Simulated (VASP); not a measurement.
# Ga3As2P: single point with PBE

Ga3As2P:

```
P As Ga
1.0
     3.95728    0.00000    0.00000
    -1.97864    3.42710    0.00000
     0.00000    0.00000    9.68178
P As Ga
1 2 3
Direct
  0.00000 0.00000 0.00011
  0.33333 0.66667 0.33039
  0.66667 0.33333 0.66946
  0.33333 0.66667 0.07708
  0.66667 0.33333 0.41677
  0.00000 0.00000 0.75619
```

```yaml
Program: VASP 6.6.1
Task: single point
Functional: PBE
Potentials_or_basis: VASP PAW PBE potentials, release 64 (P, As, Ga_d)
Cutoff: 500 eV
k_mesh: 6 × 6 × 2
Occupations: methfessel-paxton, width 0.5 eV
Spin: no spin polarisation
```

```
Pressure               : 2.8 GPa
Largest force          : 0.067 eV/Å
Band gap on the k mesh : 0.81 eV
```

Forces in eV/Å, atoms in the order of the input:
```
P    0.000  0.000  0.015
As   0.000  0.000 -0.024
As   0.000  0.000 -0.017
Ga   0.000  0.000 -0.059
Ga   0.000  0.000  0.018
Ga   0.000  0.000  0.067
```

Levels at points of the mesh, in eV from the valence-band top:
```csv
k point,band 25,band 26,band 27,band 28,band 29,band 30
"(0.00, 0.00, 0.00)",-0.08,0.00,0.00,0.81,1.20,1.50
"(0.50, 0.00, 0.00)",-2.62,-1.78,-1.56,1.44,1.61,2.32
"(0.00, 0.00, 0.50)",-0.52,-0.25,-0.25,1.06,1.71,1.92
"(0.50, 0.00, 0.50)",-2.29,-1.20,-1.17,1.13,1.69,2.00
```

Wall time 98 s on 1 thread of Intel Xeon 8481C, on a shared host, peak memory 0.26 GiB.

A k mesh can miss the band edges.
